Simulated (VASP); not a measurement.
# NbP (I4_1md) in VASP: notebook

The runs below take NbP through single point, with PBEsol+U, LDA+U.

Everything below comes from runs of VASP 6.6.1. Logs are shortened: lines on timing, memory, paths and dates and some standing lists are left out, and cuts for length are marked.

### Step 1. The cell of the first run

It takes space group I4_1md (No. 109, tetragonal). The conventional cell has a = 3.326 Å, b = 3.326 Å, c = 11.354 Å, α = 90.00°, β = 90.00°, γ = 90.00°. Within 3.4 Å of Nb (site symmetry 2mm) lie 6 P at 2.53 Å and 8 Nb at 3.29 to 3.33 Å. P (site symmetry 2mm) has 6 Nb at 2.53 Å and 8 P at 3.29 to 3.33 Å within 3.4 Å.

### Step 2. Single point, PBEsol+U

File INCAR:

```
  ALGO = Normal
  EDIFF = 1E-7
  ENCUT = 520
  GGA = PS
  ISIF = 2
  ISMEAR = -1
  LASPH = T
  LCHARG = F
  LDAU = T
  LDAUJ = 0 0
  LDAUL = 2 -1
  LDAUPRINT = 1
  LDAUTYPE = 2
  LDAUU = 4 0
  LMAXMIX = 4
  LREAL = F
  LWAVE = F
  NBANDS = 26
  NELM = 150
  PREC = Accurate
  SIGMA = 0.05
```

File KPOINTS:

```
k-points
0
Gamma
  11 11 11
```

File POSCAR:

```
NbP
1.0
   -1.6628542756      1.6628542756      5.6770006888
    1.6628542756     -1.6628542756      5.6770006888
    1.6628542756      1.6628542756     -5.6770006888
Nb P
2 2
Direct
    0.2500410763      0.7500410763      0.5000000000
    0.5000410763      0.5000410763      0.0000000000
    0.8325874937      0.3325874937      0.5000000000
    0.0825874937      0.0825874937      0.0000000000
```

Potentials or basis: VASP PAW PBE potentials, release 64 (Nb_sv, P).

Command:

```
$ cat potpaw_PBE.64/Nb_sv/POTCAR potpaw_PBE.64/P/POTCAR > POTCAR
$ mpirun -np 1 vasp_std > vasp.out
```

OUTCAR:

```text
EDIFF = 1E-7
   ENCUT = 520
   GGA = PS
   ISIF = 2
   ISMEAR = -1
   LASPH = T
   LREAL = F
   NELM = 150
   PREC = Accurate

 ion  position               nearest neighbor table
   1  0.250  0.750  0.500-   4 2.53   4 2.53   3 2.53   3 2.53   3 2.53   3 2.53
   2  0.500  0.500  0.000-   3 2.53   3 2.53   4 2.53   4 2.53   4 2.53   4 2.53
   3  0.833  0.333  0.500-   2 2.53   2 2.53   1 2.53   1 2.53   1 2.53   1 2.53
   4  0.083  0.083  0.000-   1 2.53   1 2.53   2 2.53   2 2.53   2 2.53   2 2.53

  LATTYP: Found a body centered tetragonal cell.
 ALAT       =     3.3257085512
 C/A-ratio  =     3.4140097374

  Lattice vectors:

 A1 = (  -1.6628542756,   1.6628542756,   5.6770006888)
 A2 = (   1.6628542756,  -1.6628542756,   5.6770006888)
 A3 = (   1.6628542756,   1.6628542756,  -5.6770006888)

Analysis of symmetry for initial positions (statically):
=====================================================================
 Subroutine PRICEL returns:
 Original cell was already a primitive cell.

 Routine SETGRP: Setting up the symmetry group for a
 body centered tetragonal supercell.

 Subroutine GETGRP returns: Found  8 space group operations
 (whereof  4 operations were pure point group operations)
 out of a pool of 16 trial point group operations.

The static configuration has the point symmetry C_2v.
 The point group associated with its full space group is C_4v.

Analysis of symmetry for dynamics (positions and initial velocities):
=====================================================================
 Subroutine PRICEL returns:
 Original cell was already a primitive cell.

 Routine SETGRP: Setting up the symmetry group for a
 body centered tetragonal supercell.

 Subroutine GETGRP returns: Found  8 space group operations
 (whereof  4 operations were pure point group operations)
 out of a pool of 16 trial point group operations.

The dynamic configuration has the point symmetry C_2v.
 The point group associated with its full space group is C_4v.

 Subroutine INISYM returns: Found  8 space group operations
 (whereof  4 operations are pure point group operations),
 and found     1 'primitive' translations

----------------------------------------------------------------------------------------

                                     Primitive cell

  volume of cell :      62.7895

  direct lattice vectors                    reciprocal lattice vectors
    -1.662854276  1.662854276  5.677000689     0.000000000  0.300687804  0.088074677
     1.662854276 -1.662854276  5.677000689     0.300687804  0.000000000  0.088074677
     1.662854276  1.662854276 -5.677000689     0.300687804  0.300687804  0.000000000

  length of vectors
     6.144794993  6.144794993  6.144794993     0.313321407  0.313321407  0.425236770

  position of ions in fractional coordinates (direct lattice)
     0.250041076  0.750041076  0.500000000
     0.500041076  0.500041076  0.000000000
     0.832587494  0.332587494  0.500000000
     0.082587494  0.082587494  0.000000000

  ion indices of the primitive-cell ions
   primitive index   ion index
                 1           1
                 2           2
                 3           3
                 4           4

[... 101 lines left out ...]
   LHFCALC =     F    Hartree Fock is set to
   AEXX    =    0.0000 exact exchange contribution
   IVDW    =     0    specifies the selected vdW correction
   LEPSILON=     F    determine dielectric tensor
   LRPA    =     F    only Hartree local field effects (RPA)
 non-spin polarized calculation
  energy-cutoff  :      520.00
  volume of cell :       62.79
 maximum number of plane-waves:      1708
 NGX is ok and might be reduce to    48

atom =   1  type =  1  l = 2

 onsite density matrix

spin component  1

  0.2282  0.0000 -0.0000 -0.0000  0.0000
  0.0000  0.2231 -0.0000 -0.0000  0.0000
 -0.0000 -0.0000  0.2271  0.0000  0.0013
 -0.0000 -0.0000  0.0000  0.2158 -0.0000
  0.0000  0.0000  0.0013 -0.0000  0.1998

spin component  2

  0.2282  0.0000 -0.0000 -0.0000  0.0000
  0.0000  0.2231 -0.0000 -0.0000  0.0000
 -0.0000 -0.0000  0.2271  0.0000  0.0013
 -0.0000 -0.0000  0.0000  0.2158 -0.0000
  0.0000  0.0000  0.0013 -0.0000  0.1998

 occupancies and eigenvectors

  o =  0.1997  v =  0.0000 -0.0000  0.0457 -0.0000 -0.9990  0.0000  0.0000  0.0000  0.0000  0.0000      0.0000  0.0000  0.0000  0.0000  0.0000  0.0000  0.0000  0.0000  0.0000  0.0000
  o =  0.1997  v =  0.0000  0.0000  0.0000  0.0000  0.0000  0.0000 -0.0000  0.0457 -0.0000 -0.9990      0.0000  0.0000  0.0000  0.0000  0.0000  0.0000  0.0000  0.0000  0.0000  0.0000
  o =  0.2158  v =  0.0000 -0.0000  0.0000 -1.0000  0.0000  0.0000  0.0000  0.0000  0.0000  0.0000      0.0000  0.0000  0.0000  0.0000  0.0000  0.0000  0.0000  0.0000  0.0000  0.0000
  o =  0.2158  v =  0.0000  0.0000  0.0000  0.0000  0.0000  0.0000 -0.0000  0.0000 -1.0000  0.0000      0.0000  0.0000  0.0000  0.0000  0.0000  0.0000  0.0000  0.0000  0.0000  0.0000
  o =  0.2231  v =  0.0000  0.0000  0.0000  0.0000  0.0000  0.0000  1.0000 -0.0000 -0.0000 -0.0000      0.0000  0.0000  0.0000  0.0000  0.0000  0.0000  0.0000  0.0000  0.0000  0.0000
  o =  0.2231  v =  0.0000  1.0000 -0.0000 -0.0000 -0.0000  0.0000  0.0000  0.0000  0.0000  0.0000      0.0000  0.0000  0.0000  0.0000  0.0000  0.0000  0.0000  0.0000  0.0000  0.0000
  o =  0.2272  v =  0.0000  0.0000  0.9990  0.0000  0.0457  0.0000  0.0000  0.0000  0.0000  0.0000      0.0000  0.0000  0.0000  0.0000  0.0000  0.0000  0.0000  0.0000  0.0000  0.0000
  o =  0.2272  v =  0.0000  0.0000  0.0000  0.0000  0.0000  0.0000  0.0000  0.9990  0.0000  0.0457      0.0000  0.0000  0.0000  0.0000  0.0000  0.0000  0.0000  0.0000  0.0000  0.0000
  o =  0.2282  v =  1.0000  0.0000  0.0000  0.0000  0.0000  0.0000  0.0000  0.0000  0.0000  0.0000      0.0000  0.0000  0.0000  0.0000  0.0000  0.0000  0.0000  0.0000  0.0000  0.0000
  o =  0.2282  v =  0.0000  0.0000  0.0000  0.0000  0.0000  1.0000  0.0000  0.0000  0.0000  0.0000      0.0000  0.0000  0.0000  0.0000  0.0000  0.0000  0.0000  0.0000  0.0000  0.0000

atom =   2  type =  1  l = 2

 onsite density matrix

spin component  1

  0.2282 -0.0000 -0.0000  0.0000  0.0000
 -0.0000  0.2158  0.0000 -0.0000  0.0000
 -0.0000  0.0000  0.2271 -0.0000 -0.0013
  0.0000 -0.0000 -0.0000  0.2231 -0.0000
  0.0000  0.0000 -0.0013 -0.0000  0.1998

spin component  2

  0.2282 -0.0000 -0.0000  0.0000  0.0000
 -0.0000  0.2158  0.0000 -0.0000  0.0000
 -0.0000  0.0000  0.2271 -0.0000 -0.0013
  0.0000 -0.0000 -0.0000  0.2231 -0.0000
  0.0000  0.0000 -0.0013 -0.0000  0.1998

 occupancies and eigenvectors

  o =  0.1997  v =  0.0000  0.0000  0.0457  0.0000  0.9990  0.0000  0.0000  0.0000  0.0000  0.0000      0.0000  0.0000  0.0000  0.0000  0.0000  0.0000  0.0000  0.0000  0.0000  0.0000
  o =  0.1997  v =  0.0000  0.0000  0.0000  0.0000  0.0000  0.0000  0.0000  0.0457  0.0000  0.9990      0.0000  0.0000  0.0000  0.0000  0.0000  0.0000  0.0000  0.0000  0.0000  0.0000
  o =  0.2158  v =  0.0000  1.0000  0.0000  0.0000 -0.0000  0.0000  0.0000  0.0000  0.0000  0.0000      0.0000  0.0000  0.0000  0.0000  0.0000  0.0000  0.0000  0.0000  0.0000  0.0000
  o =  0.2158  v =  0.0000  0.0000  0.0000  0.0000  0.0000  0.0000  1.0000  0.0000  0.0000 -0.0000      0.0000  0.0000  0.0000  0.0000  0.0000  0.0000  0.0000  0.0000  0.0000  0.0000
  o =  0.2231  v =  0.0000  0.0000  0.0000  0.0000  0.0000  0.0000 -0.0000  0.0000  1.0000 -0.0000      0.0000  0.0000  0.0000  0.0000  0.0000  0.0000  0.0000  0.0000  0.0000  0.0000
  o =  0.2231  v =  0.0000 -0.0000  0.0000  1.0000 -0.0000  0.0000  0.0000  0.0000  0.0000  0.0000      0.0000  0.0000  0.0000  0.0000  0.0000  0.0000  0.0000  0.0000  0.0000  0.0000
  o =  0.2272  v =  0.0000  0.0000 -0.9990  0.0000  0.0457  0.0000  0.0000  0.0000  0.0000  0.0000      0.0000  0.0000  0.0000  0.0000  0.0000  0.0000  0.0000  0.0000  0.0000  0.0000
  o =  0.2272  v =  0.0000  0.0000  0.0000  0.0000  0.0000  0.0000  0.0000 -0.9990  0.0000  0.0457      0.0000  0.0000  0.0000  0.0000  0.0000  0.0000  0.0000  0.0000  0.0000  0.0000
  o =  0.2282  v =  1.0000  0.0000  0.0000  0.0000  0.0000  0.0000  0.0000  0.0000  0.0000  0.0000      0.0000  0.0000  0.0000  0.0000  0.0000  0.0000  0.0000  0.0000  0.0000  0.0000
  o =  0.2282  v =  0.0000  0.0000  0.0000  0.0000  0.0000  1.0000  0.0000  0.0000  0.0000  0.0000      0.0000  0.0000  0.0000  0.0000  0.0000  0.0000  0.0000  0.0000  0.0000  0.0000

 number of electron      36.0000001 magnetization

 Free energy of the ion-electron system (eV)
  ---------------------------------------------------
  ext. energy  EPLUGINS =         0.00000000
  ---------------------------------------------------
  free energy    TOTEN  =       -30.64241851 eV

  energy without entropy =      -30.63793940  energy(sigma->0) =      -30.64017895

 E-fermi :  11.2342     XC(G=0): -12.2418

 val. band max:       11.2290073179   @ k =  -0.0909  -0.4545   0.0909
 cond. band min:      11.2363206932   @ k =  -0.1818  -0.4545   0.1818
 fundamental gap:      0.0073133753
 Fermi energy:        11.2342120439

 k-point     1 :       0.0000    0.0000    0.0000
  band No.  band energies     occupation
      1     -44.4891      2.00000
      2     -44.4474      2.00000
      3     -20.7562      2.00000
      4     -20.5485      2.00000
      5     -20.5485      2.00000
      6     -20.3971      2.00000
[... 685 lines left out ...]
     25      15.5125      0.00000
     26      16.7743      0.00000

 [... further k-points ...]

------------------------ aborting loop because EDIFF is reached ----------------------------------------

  FORCE on cell =-STRESS in cart. coord.  units (eV):
  Direction    XX          YY          ZZ          XY          YZ          ZX
  --------------------------------------------------------------------------------------
  -------------------------------------------------------------------------------------
  Total        1.8755099      1.8755099      1.5254029      0.0000000      0.0000000      0.0000000
  in kB       47.8566873     47.8566873     38.9231370      0.0000000      0.0000000      0.0000000
  external PRESSURE =      44.8788372 kB  Pullay stress =       0.0000000 kB

 VOLUME and BASIS-vectors are now :
 -----------------------------------------------------------------------------
  energy-cutoff  :      520.00
  volume of cell :       62.79
      direct lattice vectors                 reciprocal lattice vectors
    -1.662854276  1.662854276  5.677000689     0.000000000  0.300687804  0.088074677
     1.662854276 -1.662854276  5.677000689     0.300687804  0.000000000  0.088074677
     1.662854276  1.662854276 -5.677000689     0.300687804  0.300687804  0.000000000

 POSITION                                       TOTAL-FORCE (eV/Angst)
 -----------------------------------------------------------------------------------
      1.66285      0.00000      2.83897         0.000000     -0.000000     -0.003703
      0.00000      0.00000      5.67747        -0.000000      0.000000     -0.003703
      0.00000      1.66285      3.77620        -0.000000      0.000000      0.003703
      0.00000      0.00000      0.93770         0.000000     -0.000000      0.003703
 -----------------------------------------------------------------------------------
    total drift:                                0.000000      0.000000     -0.000157

  FREE ENERGIE OF THE ION-ELECTRON SYSTEM (eV)
  ---------------------------------------------------
  free  energy   TOTEN  =       -30.6424185055 eV

  energy  without entropy=      -30.6379394012  energy(sigma->0) =      -30.64017895
```

Run time: 8 min. Hardware: 1 thread of AMD EPYC 7R13 (Zen 3), shared host; peak memory 0.39 GiB.

What came out:

| Item | Value |
| --- | --- |
| Free energy | -30.6424 eV |
| Pressure | 4.5 GPa |
| Largest force | 0.004 eV/Å |
| Band gap on the k mesh | zero (bands 18 and 19 overlap by 0.01 eV) |

Forces on the atoms (eV/Å):
```
Nb   0.000  0.000 -0.004
Nb   0.000  0.000 -0.004
P    0.000  0.000  0.004
P    0.000  0.000  0.004
```

Eigenvalues of the final occupation matrices:
```tsv
site	spin	trace	eigenvalues
site 1 d	1	1.09	0.20 0.22 0.22 0.23 0.23
site 1 d	2	1.09	0.20 0.22 0.22 0.23 0.23
site 2 d	1	1.09	0.20 0.22 0.22 0.23 0.23
site 2 d	2	1.09	0.20 0.22 0.22 0.23 0.23
```

Caveat: the cell stands under pressure; the PAW data sets were made with another functional, which shifts forces and pressure a little; U without spin polarisation on a metal has little footing; the U is typed as a test and isn't derived for this compound.

### Step 3. Single point, LDA+U

This run uses another cell than the first one, of 16.10 Å³/atom.

File INCAR:

```
PREC     = Accurate       # precision mode
ENCUT    = 520            # plane-wave cutoff, eV
EDIFF    = 1E-7           # SCF threshold, eV
ISMEAR   = -1             # smearing method
SIGMA    = 0.05           # smearing width, eV
LREAL    = F              # projectors in reciprocal space
LASPH    = T              # aspherical terms in the spheres
NELM     = 150            # most SCF steps
ALGO     = Normal         # electronic algorithm
ISIF     = 2              # what is computed and relaxed
LWAVE    = F              # write WAVECAR
LCHARG   = F              # write CHGCAR
LMAXMIX  = 4              # l up to which the mixer works
LDAU     = T              # DFT+U
LDAUTYPE = 2            
LDAUL    = 2 -1           # shell
LDAUU    = 5 0            # U, eV
LDAUJ    = 0 0          
LDAUPRINT= 1            
GGA      = CA             # functional
NBANDS   = 26             # bands
```

File KPOINTS:

```
regular mesh
0
Gamma
  11 11 11
```

File POSCAR:

```
NbP
1.0
   -1.6749232544      1.6749232544      5.7401081759
    1.6749232544     -1.6749232544      5.7401081759
    1.6749232544      1.6749232544     -5.7401081759
Nb P
2 2
Direct
    0.2498808000      0.7498808000      0.5000000000
    0.4998808000      0.4998808000      0.0000000000
    0.8327477700      0.3327477700      0.5000000000
    0.0827477700      0.0827477700      0.0000000000
```

Potentials or basis: VASP PAW LDA potentials, release 64 (Nb_sv, P).

Command:

```
$ cat potpaw_LDA.64/Nb_sv/POTCAR potpaw_LDA.64/P/POTCAR > POTCAR
$ mpirun -np 1 vasp_std > vasp.out
```

Wall time 4 min (1 thread of Intel Xeon 6975P-C (Granite Rapids), shared host); peak memory 0.37 GiB.

It converged, with:

```yaml
Free_energy: -30.0986 eV
Pressure: -2.2 GPa
Band_gap_on_the_k_mesh: zero (bands 18 and 19 overlap by 0.02 eV)
```

Stress tensor (GPa, compression positive):
```
-2.09  0.00  0.00
 0.00 -2.09  0.00
 0.00  0.00 -2.44
```

Levels at points of the mesh, in eV from the Fermi level:
```tsv
k point	band 16	band 17	band 18	band 19	band 20	band 21
(0.00, 0.00, 0.00)	-1.77	-1.52	-1.52	0.93	1.73	2.54
```

Eigenvalues of the final occupation matrices:
```csv
site,spin,trace,eigenvalues
site 1 d,1,1.05,0.19 0.20 0.21 0.22 0.22
site 1 d,2,1.05,0.19 0.20 0.21 0.22 0.22
site 2 d,1,1.05,0.19 0.20 0.21 0.22 0.22
site 2 d,2,1.05,0.19 0.20 0.21 0.22 0.22
```

Caveat: U without spin polarisation on a metal has little footing; the U is typed as a test and isn't derived for this compound.

The gap in the log of VASP goes by the Fermi energy; the results here count the filled bands.